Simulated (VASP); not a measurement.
C3N, 4 atoms in the cell. It takes space group Fm-3m (No. 225, cubic). Conventional cell: a = 4.791 Å, b = 4.791 Å, c = 4.791 Å, α = 90.00°, β = 90.00°, γ = 90.00°. Within 2.7 Å of C (site symmetry -43m) lie 10 C at 2.07 to 2.40 Å and 4 N at 2.07 Å. C (site symmetry m-3m) has 8 C at 2.07 Å and 6 N at 2.40 Å within 2.7 Å. N (site symmetry m-3m) has 14 C at 2.07 to 2.40 Å within 2.7 Å. The cell was generated, and may not be a known phase.

* Program: VASP 6.6.1
* Task: single point
* Functional: PBE
* Potentials or basis: VASP PAW PBE potentials, release 64 (C, N)
* Cutoff: 600 eV
* k mesh: 6 × 6 × 6
* Occupations: gaussian, width 0.1 eV
* Spin: collinear spin, ferromagnetic start
* Starting moments: [1.0, 1.0, 1.0, 1.0] μB
* Dipole correction: no
* Further INCAR settings: ALGO = Normal; EDIFF = 1e-06; NBANDS = 20

Potentials or basis: VASP PAW PBE potentials, release 64 (C, N).

Command:

```console
$ cat potpaw_PBE.64/C/POTCAR potpaw_PBE.64/N/POTCAR > POTCAR
$ mpirun -np 1 vasp_std > vasp.out
```

Hardware: 1 thread of Intel Xeon 8481C, on a shared host.

Q: Estimate the wall time of this run.

A: Run time: 57 s on 1 thread of Intel Xeon 8481C, with other jobs on the host, peak memory 0.16 GiB. Counts: scf iterations 13, k points 16.
